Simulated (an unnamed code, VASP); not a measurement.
Two plane-wave programs on CoO

File INCAR:

```
PREC     = Accurate       # precision mode
ENCUT    = 700            # plane-wave cutoff, eV
EDIFF    = 1E-6           # SCF threshold, eV
ISMEAR   = -1             # smearing method
SIGMA    = 0.05           # smearing width, eV
LREAL    = F              # projectors in reciprocal space
LASPH    = T              # aspherical terms in the spheres
NELM     = 200            # most SCF steps
ALGO     = Normal         # electronic algorithm
ISIF     = 2              # what is computed and relaxed
LWAVE    = F              # write WAVECAR
LCHARG   = T              # write CHGCAR
ISPIN    = 2              # spin polarisation
MAGMOM   = 2 0            # initial moments
LORBIT   = 11             # projections on sites
LMAXMIX  = 4              # l up to which the mixer works
GGA      = PE             # functional
LELF     = T              # ELF
LVHAR    = T            
NBANDS   = 22             # bands
GGA_COMPAT= F
```

The input KPOINTS:

```
Automatic mesh
0
Gamma
  11 11 10
```

POSCAR

```
CoO
1.0
    2.8284500000      0.0000000000      0.0000000000
   -1.4142300000      2.4495100000      0.0000000000
    0.0000000000      0.0000000000      2.7217200000
Co O
1 1
Direct
    0.0000000000      0.0000000000      0.5000000000
    0.6666700000      0.3333300000      0.0000000000
```

input.yaml

```yaml
crystal:
  lattice:
    - [2.82845, 0.0, 0.0]
    - [-1.41423, 2.44951, 0.0]
    - [0.0, 0.0, 2.72172]
  atoms:
    - { symbol: Co, position: [0.0, 0.0, 0.5], spin: 2.0 }
    - { symbol: O, position: [0.66667, 0.33333, 0.0] }
hamiltonian:
  xc: pbe
  pseudopotentials: { kind: paw }
magnetization:
  spin_polarized: true
kpoints:
  mp_grid: { grid: [11, 11, 10] }
scf:
  occupations: { method: fermi_dirac, width: 0.05 }
output:
  forces: true
  stress: true
  eigenvalues: true
```

Alike in both runs: task single point; functional PBE; k mesh 11 × 11 × 10; occupations fermi-dirac, width 0.05 eV; collinear spin.

```csv
,VASP,unnamed code
version,VASP 6.6.1,unnamed code
potentials or method,"VASP PAW PBE potentials, release 64 (Co_sv, O)",unnamed-code PAW
plane-wave cutoff (eV),700,420
valence electrons in the cell,23,23
```

VASP gave:

* gap on the k mesh at the Fermi level (eV): none
* pressure (GPa): -1.1
* traceless stress, the component that is largest in VASP (GPa): -0.10
* net moment per atom (μB): 1.50
* size of the moment on the site where the two differ most (μB): 2.53

Problem. What did the unnamed code give for the same quantities?

Solution. gap on the k mesh at the Fermi level (eV): none; pressure (GPa): 0.1; traceless stress, the component that is largest in VASP (GPa): -0.07; net moment per atom (μB): 1.50; size of the moment on the site where the two differ most (μB): 2.50.

Site moments also hang on the region over which each program counts them. A gap of «none» marks a metal or a gap that the smearing closes.

How long it took:

- unnamed code: 6.5 s of wall time on 1 thread of an Intel Xeon at 2.3 GHz, started by `dft run input.yaml --threads 1 --pin off --max-ram 3584MiB --backend cpu --events-out ev --progress --plain --runs-dir out`.

Each run was timed once on a host shared with other jobs, which can slow it. A time includes anything else that the run computed. The unnamed code was a development build.
